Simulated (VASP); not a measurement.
# SnAu (P6_3/mmc) in VASP: further runs

Runs on SnAu. Level: LDA. Tasks: single point.

Program: VASP 6.6.1. These are calculated values, not measurements. Logs are shortened: lines on timing, memory, paths and dates and some standing lists are left out, and cuts for length are marked.

### 1 The cell of the first run

The structure is hexagonal, space group P6_3/mmc (No. 194). The conventional cell has a = 4.291 Å, b = 4.291 Å, c = 5.505 Å, α = 90.00°, β = 90.00°, γ = 120.00°. Sn (site symmetry -6m2) has 6 Au at 2.83 Å and 6 Sn at 3.70 Å within 3.8 Å. Au (site symmetry -3m) has 2 Au at 2.75 Å and 6 Sn at 2.83 Å within 3.6 Å.

### 2 Single point, LDA

The input, INCAR:

```
SYSTEM = SnAu
  PREC = Accurate
  ENCUT = 500
  EDIFF = 1E-6
  ISMEAR = 0
  SIGMA = 0.1
  LREAL = .False.
  LASPH = .True.
  NELM = 120
  ALGO = Normal
  ISIF = 2
  LWAVE = .False.
  LCHARG = .False.
  GGA = CA
  NBANDS = 33
  GGA_COMPAT = .False.
```

The input, KPOINTS:

```
Automatic mesh
0
Gamma
  15 15 12
  0 0 0
```

The input, POSCAR:

```
SnAu
1.0
    4.2914889103      0.0000000000      0.0000000000
   -2.1457444552      3.7165384164      0.0000000000
    0.0000000000      0.0000000000      5.5049972909
Sn Au
2 2
Direct
    0.6666666667      0.3333333333      0.7500000000
    0.3333333333      0.6666666667      0.2500000000
    0.0000000000      0.0000000000      0.5000000000
    0.0000000000      0.0000000000      0.0000000000
```

Potentials or basis: VASP PAW LDA potentials, release 64 (Sn_d, Au).

Launch:

```sh
$ cat potpaw_LDA.64/Sn_d/POTCAR potpaw_LDA.64/Au/POTCAR > POTCAR
$ mpirun -np 1 vasp_std > vasp.out
```

OUTCAR:

```text
SYSTEM = SnAu
   PREC = Accurate
   ENCUT = 500
   EDIFF = 1E-6
   ISMEAR = 0
   LREAL = .False.
   LASPH = .True.
   NELM = 120
   ISIF = 2
   GGA = CA

 ion  position               nearest neighbor table
   1  0.667  0.333  0.750-   3 2.83   4 2.83   3 2.83   4 2.83   3 2.83   4 2.83   2 3.70   2 3.70
                             2 3.70   2 3.70   2 3.70   2 3.70
   2  0.333  0.667  0.250-   3 2.83   4 2.83   3 2.83   4 2.83   3 2.83   4 2.83   1 3.70   1 3.70
                             1 3.70   1 3.70   1 3.70   1 3.70
   3  0.000  0.000  0.500-   4 2.75   4 2.75   1 2.83   2 2.83   1 2.83   2 2.83   1 2.83   2 2.83

   4  0.000  0.000  0.000-   3 2.75   3 2.75   1 2.83   2 2.83   1 2.83   2 2.83   1 2.83   2 2.83

  LATTYP: Found a hexagonal cell.
 ALAT       =     4.2914889103
 C/A-ratio  =     1.2827709464

  Lattice vectors:

 A1 = (   4.2914889103,   0.0000000000,   0.0000000000)
 A2 = (  -2.1457444552,   3.7165384164,   0.0000000000)
 A3 = (   0.0000000000,   0.0000000000,   5.5049972909)

Analysis of symmetry for initial positions (statically):
=====================================================================
 Subroutine PRICEL returns:
 Original cell was already a primitive cell.

 Routine SETGRP: Setting up the symmetry group for a
 hexagonal supercell.

 Subroutine GETGRP returns: Found 24 space group operations
 (whereof 12 operations were pure point group operations)
 out of a pool of 24 trial point group operations.

The static configuration has the point symmetry D_3d.
 The point group associated with its full space group is D_6h.

Analysis of symmetry for dynamics (positions and initial velocities):
=====================================================================
 Subroutine PRICEL returns:
 Original cell was already a primitive cell.

 Routine SETGRP: Setting up the symmetry group for a
 hexagonal supercell.

 Subroutine GETGRP returns: Found 24 space group operations
 (whereof 12 operations were pure point group operations)
 out of a pool of 24 trial point group operations.

The dynamic configuration has the point symmetry D_3d.
 The point group associated with its full space group is D_6h.

 Subroutine INISYM returns: Found 24 space group operations
 (whereof 12 operations are pure point group operations),
 and found     1 'primitive' translations

----------------------------------------------------------------------------------------

                                     Primitive cell

  volume of cell :      87.8019

  direct lattice vectors                    reciprocal lattice vectors
     4.291488910  0.000000000  0.000000000     0.233019360  0.134533790  0.000000000
[... 95 lines left out ...]
   NFREE  =      0    steps in history (QN), initial steepest desc. (CG)
   ISIF   =      2    stress and relaxation
   ISYM   =      2    0-nonsym 1-usesym 2-fastsym
   POTIM  = 0.5000    time-step for ionic-motion
   TEBEG  =    0.0;   TEEND  =   0.0 temperature during run
   PSTRESS=    0.0 pullay stress
   NELECT =      50.0000    total number of electrons
   NUPDOWN=      -1.0000    fix difference up-down
   EMIN   =  10.00;   EMAX   =-10.00  energy-range for DOS
   EFERMI =   0.00;   METHOD = LEGACY
   ISMEAR =     0;   SIGMA  =   0.10  broadening in eV -4-tet -1-fermi 0-gaus
   EFERMI_NEDOS =   21; number of points for ismear=-14 and -15
   IALGO  =     38    algorithm
   IMIX   =      4    mixing-type and parameters
     AMIX     =   0.40;   BMIX     =  1.00
     AMIX_MAG =   1.60;   BMIX_MAG =  1.00
  volume/ion in A,a.u.               =      21.95       148.13
  Fermi-wavevector in a.u.,A,eV,Ry     =   1.356949  2.564262 25.052559  1.841311
  Thomas-Fermi vector in A             =   2.483909
   LORBIT       =      0    0 simple, 1 ext, 2 COOP (PROOUT), +10 PAW based schemes
   GGA     = CA    functional components
   LHFCALC =     F    Hartree Fock is set to
   AEXX    =    0.0000 exact exchange contribution
   IVDW    =     0    specifies the selected vdW correction
   LEPSILON=     F    determine dielectric tensor
   LRPA    =     F    only Hartree local field effects (RPA)
 non-spin polarized calculation
 Gauss-broadening in eV      SIGMA  =   0.10
  energy-cutoff  :      500.00
  volume of cell :       87.80
 maximum number of plane-waves:      2250
 NGX is ok and might be reduce to    32

 number of electron      49.9999998 magnetization

 Free energy of the ion-electron system (eV)
  ---------------------------------------------------
  ext. energy  EPLUGINS =         0.00000000
  ---------------------------------------------------
  free energy    TOTEN  =       -18.66485162 eV

  energy without entropy =      -18.65835222  energy(sigma->0) =      -18.66160192

 E-fermi :   8.6827     XC(G=0): -11.4523

 val. band max:        8.6797056248   @ k =   0.2000   0.0000   0.1667
 cond. band min:       8.7152640673   @ k =   0.4000   0.0667   0.1667
 fundamental gap:      0.0355584425
 Fermi energy:         8.6826915367

 k-point     1 :       0.0000    0.0000    0.0000
  band No.  band energies     occupation
      1     -12.8754      2.00000
      2     -12.8754      2.00000
      3     -12.8528      2.00000
      4     -12.8528      2.00000
      5     -12.8447      2.00000
      6     -12.8447      2.00000
[... 853 lines left out ...]
     32      16.8825      0.00000
     33      17.6520      0.00000

 [... further k-points ...]

------------------------ aborting loop because EDIFF is reached ----------------------------------------

  FORCE on cell =-STRESS in cart. coord.  units (eV):
  Direction    XX          YY          ZZ          XY          YZ          ZX
  --------------------------------------------------------------------------------------
  -------------------------------------------------------------------------------------
  Total        0.1005660      0.1005660      0.1102170     -0.0000000      0.0000000      0.0000000
  in kB        1.8350923      1.8350923      2.0112000     -0.0000000      0.0000000      0.0000000
  external PRESSURE =       1.8937949 kB  Pullay stress =       0.0000000 kB

 VOLUME and BASIS-vectors are now :
 -----------------------------------------------------------------------------
  energy-cutoff  :      500.00
  volume of cell :       87.80
      direct lattice vectors                 reciprocal lattice vectors
     4.291488910  0.000000000  0.000000000     0.233019360  0.134533790  0.000000000
    -2.145744455  3.716538416  0.000000000     0.000000000  0.269067581  0.000000000
     0.000000000  0.000000000  5.504997291     0.000000000  0.000000000  0.181653132

 POSITION                                       TOTAL-FORCE (eV/Angst)
 -----------------------------------------------------------------------------------
      2.14574      1.23885      4.12875        -0.000000      0.000000      0.000000
     -0.00000      2.47769      1.37625         0.000000     -0.000000      0.000000
      0.00000      0.00000      2.75250        -0.000000     -0.000000      0.000000
      0.00000      0.00000      0.00000         0.000000     -0.000000      0.000000
 -----------------------------------------------------------------------------------
    total drift:                                0.000000     -0.000000      0.000000

  FREE ENERGIE OF THE ION-ELECTRON SYSTEM (eV)
  ---------------------------------------------------
  free  energy   TOTEN  =       -18.6648516171 eV

  energy  without entropy=      -18.6583522178  energy(sigma->0) =      -18.66160192
```

OSZICAR:

```text
N       E                     dE             d eps       ncg     rms          rms(c)
DAV:   1     0.492136194807E+03    0.49214E+03   -0.23483E+04 13569   0.215E+03
DAV:   2     0.411875528619E+02   -0.45095E+03   -0.42959E+03 12634   0.569E+02
DAV:   3    -0.176997444097E+02   -0.58887E+02   -0.57408E+02 14199   0.166E+02
DAV:   4    -0.199059484432E+02   -0.22062E+01   -0.21957E+01 14265   0.342E+01
DAV:   5    -0.199720113542E+02   -0.66063E-01   -0.66048E-01 16760   0.617E+00    0.115E+01
DAV:   6    -0.187566923743E+02    0.12153E+01   -0.46334E+00 13629   0.140E+01    0.795E+00
DAV:   7    -0.186949838783E+02    0.61708E-01   -0.22736E-01 13780   0.386E+00    0.432E+00
DAV:   8    -0.186666432150E+02    0.28341E-01   -0.46500E-02 15540   0.192E+00    0.310E-01
DAV:   9    -0.186649557719E+02    0.16874E-02   -0.65705E-03 15886   0.863E-01    0.142E-01
DAV:  10    -0.186648528265E+02    0.10295E-03   -0.11471E-03 15281   0.323E-01    0.427E-02
DAV:  11    -0.186648524035E+02    0.42301E-06   -0.39313E-05 14790   0.613E-02    0.178E-02
DAV:  12    -0.186648516171E+02    0.78644E-06   -0.33683E-06 13054   0.183E-02
   1 F= -.18664852E+02 E0= -.18661602E+02  d E =-.649940E-02
```

Run time: 5.8 min. Hardware: 1 thread of Oxide Virtual Turin-like, shared host; peak memory 0.46 GiB.

Results:

```yaml
Free_energy: -18.6649 eV
Pressure: 0.2 GPa
Band_gap_on_the_k_mesh: zero (bands 25 and 26 overlap by 4.93 eV)
```

Caveat: spin-orbit coupling is left out, which moves the levels of the heavy elements.

### 3 Single point, LDA

The input, INCAR:

```
SYSTEM = SnAu
PREC     = Accurate       ! precision mode
ENCUT    = 500            ! plane-wave cutoff, eV
EDIFF    = 1E-6           ! SCF threshold, eV
ISMEAR   = -1             ! smearing method
SIGMA    = 0.15           ! smearing width, eV
LREAL    = .False.        ! projectors in reciprocal space
LASPH    = .True.         ! aspherical terms in the spheres
NELM     = 120            ! most SCF steps
ALGO     = Normal         ! electronic algorithm
ISIF     = 2              ! what is computed and relaxed
LWAVE    = .False.        ! write WAVECAR
LCHARG   = .False.        ! write CHGCAR
GGA      = CA             ! functional
NBANDS   = 33             ! bands
GGA_COMPAT= .False.
```

The input, KPOINTS:

```
regular mesh
0
Gamma
  15 15 12
  0 0 0
```

The input, POSCAR:

```
SnAu
1.0
    4.2916217863      0.0000000000      0.0000000000
   -2.1458108932      3.7166534904      0.0000000000
    0.0000000000      0.0000000000      5.5088932318
Sn Au
2 2
Direct
    0.6666666667      0.3333333333      0.7500000000
    0.3333333333      0.6666666667      0.2500000000
    0.0000000000      0.0000000000      0.5000000000
    0.0000000000      0.0000000000      0.0000000000
```

Potentials or basis: VASP PAW LDA potentials, release 64 (Sn_d, Au).

Launch:

```sh
$ cat potpaw_LDA.64/Sn_d/POTCAR potpaw_LDA.64/Au/POTCAR > POTCAR
$ mpirun -np 1 vasp_std > vasp.out
```

Wall time 4.6 min (1 thread of Oxide Virtual Turin-like, shared host); peak memory 0.47 GiB.

It converged, with:

```
Free energy            : -18.7114 eV
Pressure               : 0.2 GPa
Band gap on the k mesh : zero (bands 25 and 26 overlap by 4.93 eV)
```

Levels at points of the mesh, in eV from the Fermi level:
| k point | band 22 | band 23 | band 24 | band 25 | band 26 | band 27 | band 28 | band 29 |
| --- | --- | --- | --- | --- | --- | --- | --- | --- |
| (0.00, 0.00, 0.00) | -3.87 | -0.91 | 0.88 | 0.88 | 2.93 | 3.16 | 3.42 | 3.42 |
| (0.00, 0.00, 0.50) | -4.96 | 0.08 | 0.08 | 2.61 | 2.61 | 2.61 | 2.61 | 4.82 |

Caveat: spin-orbit coupling is left out, which moves the levels of the heavy elements.

The gap in the log of VASP goes by the Fermi energy; the results here count the filled bands.